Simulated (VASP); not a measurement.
# ZnBr (R-3m) in VASP: relaxation of cell and atoms with PBE

Aim: the relaxation of cell and atoms of ZnBr with PBE.

Program: VASP 6.6.1. These are calculated values, not measurements. Logs are shortened: lines on timing, memory, paths and dates and some standing lists are left out, and cuts for length are marked.

### Step 1. The cell of the first run

The structure is trigonal, space group R-3m (No. 166). The conventional cell has a = 4.174 Å, b = 4.174 Å, c = 9.991 Å, α = 90.00°, β = 90.00°, γ = 120.00°. Zn (site symmetry -3m) has 6 Br at 2.93 Å within 3.9 Å. Within 3.9 Å of Br (site symmetry -3m) lie 6 Zn at 2.93 Å.

The cell was generated, and may not be a known phase.

### Step 2. Relaxation of cell and atoms, PBE

Contents of INCAR:

```
PREC = Accurate
ENCUT = 600
EDIFF = 1E-6
ISMEAR = 0
SIGMA = 0.1
LREAL = F
LASPH = T
NELM = 80
ALGO = Normal
ISIF = 3
LWAVE = F
LCHARG = F
GGA = PE
IBRION = 2
NSW = 100
EDIFFG = -0.01
```

Contents of KPOINTS:

```
Automatic mesh
0
Gamma
  18 18 18
```

Contents of POSCAR:

```
ZnBr
1.0
    2.0870193309      1.2049411725      3.3303098874
   -2.0870193309      1.2049411725      3.3303098874
    0.0000000000     -2.4098823449      3.3303098874
Zn Br
1 1
Direct
    0.0000000000      0.0000000000      0.0000000000
    0.5000000000      0.5000000000      0.5000000000
```

Potentials or basis: VASP PAW PBE potentials, release 64 (Zn, Br).

Started as:

```
> cat potpaw_PBE.64/Zn/POTCAR potpaw_PBE.64/Br/POTCAR > POTCAR
> mpirun -np 1 vasp_std > vasp.out
```

OUTCAR:

```text
PREC = Accurate
   ENCUT = 600
   EDIFF = 1E-6
   ISMEAR = 0
   LREAL = F
   LASPH = T
   NELM = 80
   ISIF = 3
   GGA = PE
   IBRION = 2
   NSW = 100
   EDIFFG = -0.01

 ion  position               nearest neighbor table
   1  0.000  0.000  0.000-
   2  0.500  0.500  0.500-

  LATTYP: Found a trigonal (rhomboedric) cell.
 ALAT       =     4.1107781335
 COS(alpha) =     0.4844926477

  Lattice vectors:

 A1 = (   2.0870193309,   1.2049411725,   3.3303098874)
 A2 = (  -2.0870193309,   1.2049411725,   3.3303098874)
 A3 = (   0.0000000000,  -2.4098823449,   3.3303098874)

Analysis of symmetry for initial positions (statically):
=====================================================================
 Subroutine PRICEL returns:
 Original cell was already a primitive cell.

 Routine SETGRP: Setting up the symmetry group for a
 trigonal (rhombohedral) supercell.

 Subroutine GETGRP returns: Found 12 space group operations
 (whereof 12 operations were pure point group operations)
 out of a pool of 12 trial point group operations.

The static configuration has the point symmetry D_3d.

Analysis of symmetry for dynamics (positions and initial velocities):
=====================================================================
 Subroutine PRICEL returns:
 Original cell was already a primitive cell.

 Routine SETGRP: Setting up the symmetry group for a
 trigonal (rhombohedral) supercell.

 Subroutine GETGRP returns: Found 12 space group operations
 (whereof 12 operations were pure point group operations)
 out of a pool of 12 trial point group operations.

The dynamic configuration has the point symmetry D_3d.

 Subroutine INISYM returns: Found 12 space group operations
 (whereof 12 operations are pure point group operations),
 and found     1 'primitive' translations

----------------------------------------------------------------------------------------

                                     Primitive cell

  volume of cell :      50.2491

  direct lattice vectors                    reciprocal lattice vectors
     2.087019331  1.204941173  3.330309887     0.239576123  0.138319339  0.100090786
    -2.087019331  1.204941173  3.330309887    -0.239576123  0.138319339  0.100090786
     0.000000000 -2.409882345  3.330309887     0.000000000 -0.276638678  0.100090786

  length of vectors
     4.110778133  4.110778133  4.110778133     0.294188925  0.294188925  0.294188925

[... 101 lines left out ...]
  volume/ion in A,a.u.               =      25.12       169.55
  Fermi-wavevector in a.u.,A,eV,Ry     =   1.183814  2.237083 19.067401  1.401414
  Thomas-Fermi vector in A             =   2.320040
   LORBIT       =      0    0 simple, 1 ext, 2 COOP (PROOUT), +10 PAW based schemes
   GGA     = PE    functional components
   LHFCALC =     F    Hartree Fock is set to
   AEXX    =    0.0000 exact exchange contribution
   IVDW    =     0    specifies the selected vdW correction
   LEPSILON=     F    determine dielectric tensor
   LRPA    =     F    only Hartree local field effects (RPA)
 conjugate gradient relaxation of ions
 non-spin polarized calculation
 Gauss-broadening in eV      SIGMA  =   0.10
  energy-cutoff  :      600.00
  volume of cell :       50.25
 maximum number of plane-waves:      1696
 NGX is ok and might be reduce to    36

--------------------------------------- Ionic step        1  -------------------------------------------

 number of electron      19.0000006 magnetization

 Free energy of the ion-electron system (eV)
  ---------------------------------------------------
  ext. energy  EPLUGINS =         0.00000000
  ---------------------------------------------------
  free energy    TOTEN  =        -3.07034814 eV

  energy without entropy =       -3.06440194  energy(sigma->0) =       -3.06737504

------------------------ aborting loop because EDIFF is reached ----------------------------------------

  FORCE on cell =-STRESS in cart. coord.  units (eV):
  Direction    XX          YY          ZZ          XY          YZ          ZX
  --------------------------------------------------------------------------------------
  -------------------------------------------------------------------------------------
  Total       -0.0791353     -0.0791353      0.0069804      0.0000000      0.0000000      0.0000000
  in kB       -2.5232041     -2.5232041      0.2225690      0.0000000      0.0000000      0.0000000
  external PRESSURE =      -1.6079464 kB  Pullay stress =       0.0000000 kB
[... 203 lines left out ...]
--------------------------------------- Ionic step        7  -------------------------------------------

 number of electron      19.0000009 magnetization

 Free energy of the ion-electron system (eV)
  ---------------------------------------------------
  ext. energy  EPLUGINS =         0.00000000
  ---------------------------------------------------
  free energy    TOTEN  =        -3.07111457 eV

  energy without entropy =       -3.06519856  energy(sigma->0) =       -3.06815657

 E-fermi :   2.4300     XC(G=0):  -9.1480

 val. band max:        2.4295383512   @ k =  -0.2778   0.3889   0.1667
 cond. band min:       2.4301661610   @ k =  -0.3333   0.3889   0.2222
 fundamental gap:      0.0006278099
 Fermi energy:         2.4300003917

 k-point     1 :       0.0000    0.0000    0.0000
  band No.  band energies     occupation
      1     -13.9899      2.00000
      2      -4.5620      2.00000
      3      -4.5620      2.00000
      4      -4.5533      2.00000
      5      -4.5532      2.00000
      6      -4.5532      2.00000
      7      -1.0013      2.00000
      8      -0.9979      2.00000
      9      -0.9979      2.00000
     10      -0.1399      2.00000
     11       9.5245      0.00000
     12       9.5330      0.00000
     13       9.5330      0.00000
[... 354 lines left out ...]
  band No.  band energies     occupation
      1     -13.8084      2.00000
      2      -4.6655      2.00000
      3      -4.6478      2.00000
      4      -4.5972      2.00000
      5      -4.5306      2.00000
      6      -4.5234      2.00000
      7      -2.9740      2.00000
      8      -1.0766      2.00000
      9      -0.8142      2.00000
     10       2.2029      1.99868
     11       6.4554      0.00000
     12       7.2493      0.00000
     13       7.6003      0.00000

 [... further k-points ...]

------------------------ aborting loop because EDIFF is reached ----------------------------------------

  FORCE on cell =-STRESS in cart. coord.  units (eV):
  Direction    XX          YY          ZZ          XY          YZ          ZX
  --------------------------------------------------------------------------------------
  -------------------------------------------------------------------------------------
  Total        0.0148790      0.0148790      0.0136631     -0.0000000      0.0000000     -0.0000000
  in kB        0.4772261      0.4772261      0.4382296     -0.0000000      0.0000000     -0.0000000
  external PRESSURE =       0.4642273 kB  Pullay stress =       0.0000000 kB
[... 17 lines left out ...]
  FREE ENERGIE OF THE ION-ELECTRON SYSTEM (eV)
  ---------------------------------------------------
  free  energy   TOTEN  =        -3.0711145712 eV

  energy  without entropy=       -3.0651985601  energy(sigma->0) =       -3.06815657

 reached required accuracy - stopping structural energy minimisation
```

OSZICAR:

```text
N       E                     dE             d eps       ncg     rms          rms(c)
DAV:   1     0.108495464035E+03    0.10850E+03   -0.10018E+04 15080   0.175E+03
DAV:   2     0.546018818700E+01   -0.10304E+03   -0.99199E+02 16648   0.309E+02
DAV:   3    -0.309104527843E+01   -0.85512E+01   -0.84531E+01 18210   0.831E+01
[... 53 lines left out ...]
DAV:   3    -0.307118325045E+01    0.31407E-02   -0.19836E-03 20142   0.999E-01    0.864E-02
DAV:   4    -0.307111052906E+01    0.72721E-04   -0.51574E-04 16390   0.336E-01    0.304E-02
DAV:   5    -0.307111442990E+01   -0.39008E-05   -0.77110E-05 16611   0.132E-01    0.106E-02
DAV:   6    -0.307111476095E+01   -0.33105E-06   -0.16165E-05 16450   0.872E-02    0.593E-03
DAV:   7    -0.307111457116E+01    0.18979E-06   -0.20285E-06  9602   0.333E-02
   7 F= -.30711146E+01 E0= -.30681566E+01  d E =-.456002E-03
```

Wall time 57 min (1 thread of Intel Xeon 8259CL, shared host); peak memory 0.66 GiB.

Results:

```yaml
Free_energy: -3.0711 eV
Relaxed_volume: 24.98 Å³/atom
Relaxed_cell: a = 4.135 Å, b = 4.135 Å, c = 4.135 Å, α = 59.97°, β = 59.97°, γ = 59.97°
Space_group_after_relaxing_to_0.1_Å: Fm-3m (No. 225)
Energy_gained_by_relaxing: 0.4 meV/atom
Ionic_steps: 7
Pressure_after_relaxing: 0.0 GPa
Band_gap_on_the_k_mesh: zero (an odd number of electrons rules out a gap without spin polarisation)
```

Step by step:
| step | energy change (eV) | largest force (eV/Å) | pressure (GPa) | volume (Å³) |
| --- | --- | --- | --- | --- |
| 1 | 0.0000 | 0.0000 | -0.16 | 50.25 |
| 2 | -0.0002 | 0.0000 | -0.07 | 50.07 |
| 3 | -0.0003 | 0.0000 | 0.09 | 49.80 |
| 4 | -0.0004 | 0.0000 | 0.06 | 49.83 |
| 5 | -0.0007 | 0.0000 | 0.14 | 49.90 |
| 6 | -0.0006 | 0.0000 | -0.06 | 50.05 |
| 7 | -0.0008 | 0.0000 | 0.05 | 49.95 |

Final structure:
```
CELL_PARAMETERS angstrom
2.06650 1.19309 3.37676
-2.06650 1.19309 3.37676
0.00000 -2.38618 3.37676
ATOMIC_POSITIONS crystal
Zn 0.00000 0.00000 0.00000
Br 0.50000 0.50000 0.50000
```

Caveat: an odd number of electrons without spin polarisation forces a metal; a magnetic or distorted state may lie lower.
